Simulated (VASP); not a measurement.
Wanted: the native input for a VASP 6.6.1 run.

```yaml
Task: single point
Functional: HSE06
Potentials_or_basis: VASP PAW PBE potentials, release 64 (Mg, I)
Cutoff: 520 eV
k_mesh: 6 × 6 × 1
Occupations: fermi-dirac, width 0.02 eV
Spin: no spin polarisation
Dipole_correction: yes
Grid_for_exact_exchange_PRECFOCK: Normal
Further_INCAR_settings: ALGO = Normal; EDIFF = 1e-06; NBANDS = 15
Share_of_exact_exchange: 0.25
Screening_parameter: 0.2079 1/Å
```

The system is MgI2, a slab with vacuum.

```
Mg I
1.0
     4.17936    0.00000    0.00000
    -2.08968    3.61943    0.00000
     0.00000    0.00000   30.41472
Mg I
1 2
Direct
  0.00000 0.00000 0.29591
  0.33333 0.66667 0.35040
  0.66667 0.33333 0.24142
```

One way to write it, as run:

POSCAR

```
MgI2
1.0
    4.1793554465      0.0000000000      0.0000000000
   -2.0896777233      3.6194279881      0.0000000000
    0.0000000000      0.0000000000     30.4147164568
Mg I
1 2
Direct
    0.0000000000      0.0000000000      0.2959093836
    0.3333333333      0.6666666667      0.3503990605
    0.6666666667      0.3333333333      0.2414197068
```

INCAR.step1

```
PREC = Accurate
ENCUT = 520
EDIFF = 1E-5
ISMEAR = -1
SIGMA = 0.02
LREAL = False
LASPH = True
NELM = 80
ALGO = Normal
ISIF = 2
LWAVE = True
LCHARG = False
LDIPOL = True
IDIPOL = 3
DIPOL = 0.5 0.5 0.296
NBANDS = 15
GGA = PE
```

INCAR.step2

```
PREC = Accurate
ENCUT = 520
EDIFF = 1E-6
ISMEAR = -1
SIGMA = 0.02
LREAL = False
LASPH = True
NELM = 80
ALGO = Normal
ISIF = 2
LWAVE = False
LCHARG = False
LDIPOL = True
IDIPOL = 3
DIPOL = 0.5 0.5 0.296
GGA = PE
LHFCALC = True
HFSCREEN = 0.2079
PRECFOCK = Normal
NBANDS = 15
ISTART = 1
```

KPOINTS

```
Automatic mesh
0
Gamma
  6 6 1
```

Potentials or basis: VASP PAW PBE potentials, release 64 (Mg, I).

Launch:

```bash
$ cat potpaw_PBE.64/Mg/POTCAR potpaw_PBE.64/I/POTCAR > POTCAR
$ cp INCAR.step1 INCAR
$ mpirun -np 1 vasp_std > vasp.out
$ cp INCAR.step2 INCAR
$ mpirun -np 1 vasp_std > vasp.out
```

It gave:

The largest force is 0.023 eV/Å and the band gap on the k mesh is 4.62 eV (least direct gap 5.05 eV).

Caveat: the PAW data sets were made with another functional, which shifts forces and pressure a little; spin-orbit coupling is left out, which moves the levels of the heavy elements.

It took 29 min on 1 thread of Intel Xeon 8259CL, with other jobs on the host, peak memory 0.75 GiB.
